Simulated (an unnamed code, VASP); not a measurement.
# Two plane-wave programs on K3LuN2

Contents of INCAR:

```
ALGO = Normal
EDIFF = 1E-7
EDIFFG = -0.04
ENCUT = 600
GGA = PE
IBRION = 2
ISIF = 3
ISMEAR = 0
LASPH = T
LCHARG = F
LREAL = F
LWAVE = F
NELM = 60
NSW = 90
PREC = Accurate
SIGMA = 0.1
```

File KPOINTS:

```
k-points
0
Gamma
  3 3 4
```

POSCAR

```
K3LuN2
1.0
    6.0726874500      0.0000000000      0.0000000000
   -3.0363437200      5.2591016000      0.0000000000
    0.0000000000      0.0000000000      5.7223188300
K Lu N
3 1 2
Direct
    0.5000000000      0.0000000000      0.5000000000
    0.0000000000      0.5000000000      0.5000000000
    0.5000000000      0.5000000000      0.5000000000
    0.0000000000      0.0000000000      0.0000000000
    0.0000000000      0.0000000000      0.6505019100
    0.0000000000      0.0000000000      0.3494980900
```

Input for the unnamed code:

```yaml
crystal:
  lattice:
    - [6.07268745, 0.0, 0.0]
    - [-3.03634372, 5.2591016, 0.0]
    - [0.0, 0.0, 5.72231883]
  atoms:
    - { symbol: K, position: [0.5, 0.0, 0.5] }
    - { symbol: K, position: [0.0, 0.5, 0.5] }
    - { symbol: K, position: [0.5, 0.5, 0.5] }
    - { symbol: Lu, position: [0.0, 0.0, 0.0] }
    - { symbol: "N", position: [0.0, 0.0, 0.65050191] }
    - { symbol: "N", position: [0.0, 0.0, 0.34949809] }
basis:
  ecutwfc: 420
kpoints:
  mp_grid: { grid: [3, 3, 4] }
hamiltonian:
  xc: pbe
scf:
  occupations: { method: gaussian, width: 0.1 }
  lower_state_search: "off"
output:
  forces: true
  stress: true
  eigenvalues: true
relax:
  adjacent_minimum: "off"
  f_tol: 0.04
  max_steps: 70
  cell: { stress_tol: 0.4 }
```

Alike in both runs: task relaxation of cell and atoms; functional PBE; k mesh 3 × 3 × 4; occupations gaussian, width 0.1 eV; no spin polarisation.

|  | VASP | unnamed code |
| --- | --- | --- |
| version | VASP 6.6.1 | unnamed code |
| potentials or method | VASP PAW PBE potentials, release 64 (K_sv, Lu, N), cutoff 600 eV | scalar-relativistic, plane waves, PAW |
| valence electrons in the cell | 62 | 62 |

VASP gave:

* gap on the k mesh at the Fermi level, each at its own relaxed structure (eV): none
* relaxed volume (Å³/atom): 38.04
* relaxed cell length with the largest relative difference (Å): 6.962

Task: Estimate the unnamed code's values.

Result: gap on the k mesh at the Fermi level, each at its own relaxed structure (eV): none; relaxed volume (Å³/atom): 39.35; relaxed cell length with the largest relative difference (Å): 7.091.

A gap of «none» marks a metal or a gap that the smearing closes.

The k mesh is coarse, so the values compare programs but aren't converged. Spin-orbit coupling is off throughout. Noted on VASP's run: the volume moved by over 15 %.

Time and hardware:

- unnamed code: 37 s of wall time on 1 thread of an Intel Xeon 6975P-C (Granite Rapids), started by `dft run input.yaml --threads 1 --pin off --max-ram 2560MiB --backend cpu --events-out ev --progress --plain --runs-dir out`.

Each run was timed once on a shared host, so it is rough. The unnamed code's time covers its whole relaxation, of 14 steps. The unnamed code was a development build. These times show the scale of the cost.
